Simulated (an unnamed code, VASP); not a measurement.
**SiAsPb: VASP beside the unnamed code**

```
Si As Pb
1.0
     3.77402    0.00000    0.00000
     0.00000    3.77402    0.00000
     0.00000    0.00000    8.47456
Si As Pb
2 2 2
Direct
  0.00000 0.00000 0.00000
  0.50000 0.50000 0.00000
  0.50000 0.00000 0.60900
  0.00000 0.50000 0.39100
  0.50000 0.00000 0.25600
  0.00000 0.50000 0.74400
```

Alike in both runs: task relaxation of cell and atoms; functional PBE; k mesh 5 × 5 × 2; no spin polarisation.

```csv
,VASP,unnamed code
version,VASP 6.6.1,unnamed code
potentials or method,"VASP PAW PBE potentials, release 64 (Si, As, Pb_d)",PAW plane waves
plane-wave cutoff (eV),600,420
occupations,"fermi-dirac, width 0.1 eV",fermi-dirac
valence electrons in the cell,46,66
```

```csv
,VASP,unnamed code,unnamed code less VASP
"gap on the k mesh at the Fermi level, each at its own relaxed structure (eV)",none,none,-
relaxed volume (Å³/atom),23.37,23.39,+0.017
relaxed length of the cell vector where the two differ most in proportion (Å),10.772,10.782,+0.0105
```

A gap of «none» marks a metal or a gap that the smearing closes. VASP's potentials hold 46 valence electrons a cell and the unnamed code's 66, so a difference there can come from the potentials and not from the codes.

The k mesh is coarse, so the values compare programs but aren't converged. Spin-orbit coupling is off throughout. Noted on VASP's run: the volume moved by over 15 %.
